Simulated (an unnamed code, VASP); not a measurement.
Two plane-wave programs on LiF

The input INCAR:

```
SYSTEM = LiF
PREC = Accurate ; ENCUT = 600
EDIFF = 1E-6 ; ISMEAR = 0
SIGMA = 0.02 ; LREAL = .False.
LASPH = .True. ; NELM = 80
ALGO = Normal ; ISIF = 3
LWAVE = .False. ; LCHARG = .False.
IBRION = 2 ; NSW = 100
EDIFFG = -0.002
```

Contents of KPOINTS:

```
Automatic mesh
0
Gamma
  14 14 14
  0 0 0
```

The input POSCAR:

```
LiF
1.0
    0.0000000000      1.9538102033      1.9538102033
    1.9538102033      0.0000000000      1.9538102033
    1.9538102033      1.9538102033      0.0000000000
Li F
1 1
Direct
    0.0000000000      0.0000000000      0.0000000000
    0.5000000000      0.5000000000      0.5000000000
```

Input for the unnamed code:

```yaml
crystal:
  lattice:
    - [0.0, 1.9538102033, 1.9538102033]
    - [1.9538102033, 0.0, 1.9538102033]
    - [1.9538102033, 1.9538102033, 0.0]
  atoms:
    - { symbol: Li, position: [0.0, 0.0, 0.0] }
    - { symbol: F, position: [0.5, 0.5, 0.5] }
basis:
  ecutwfc: 420
kpoints:
  mp_grid: { grid: [14, 14, 14] }
hamiltonian:
  xc: lda
  pseudopotentials: { kind: paw, paw: { folder: soft_1 } }
scf:
  occupations: { method: gaussian, width: 0.02 }
output:
  forces: true
  stress: true
  eigenvalues: true
  write_density: true
  write_potential: true
  elf: true
  volumetric_format: npy
relax:
  adjacent_minimum: "off"
  f_tol: 0.002
  max_steps: 80
  cell: { stress_tol: 0.02 }
```

Alike in both runs: task relaxation of cell and atoms; functional LDA; k mesh 14 × 14 × 14; occupations gaussian, width 0.02 eV; no spin polarisation.

|  | VASP | unnamed code |
| --- | --- | --- |
| version | VASP 6.6.1 | unnamed code |
| potentials or method | VASP PAW LDA potentials, release 64 (Li_sv, F), cutoff 600 eV | scalar-relativistic, plane waves, PAW |
| valence electrons in the cell | 10 | 10 |

The unnamed code gave:

| Property | Result |
| --- | --- |
| gap on the k mesh at the Fermi level, each at its own relaxed structure (eV) | 9.71 |
| relaxed volume (Å³/atom) | 7.46 |
| relaxed cell length with the largest relative difference (Å) | 2.763 |

Question: Which values does VASP return?

Answer: gap on the k mesh at the Fermi level, each at its own relaxed structure (eV): 9.76; relaxed volume (Å³/atom): 7.41; relaxed cell length with the largest relative difference (Å): 2.757.

LDA's correlation is that of Perdew and Zunger in VASP and of Perdew and Wang (1992) in the unnamed code.

Noted on VASP's run: the cutoff is short for stress, so the pressure is rough.

Cost of the runs:

- unnamed code: 3.9 s of wall time on 2 threads of an Arm Neoverse V1, started by `dft run input.yaml --threads 2 --pin off --max-ram 5120MiB --backend cpu --events-out ev --progress --plain --runs-dir out`.

Each run was timed once on a shared host, so it is rough. The unnamed code's time covers its whole relaxation, of 3 steps. The unnamed code was a development build.
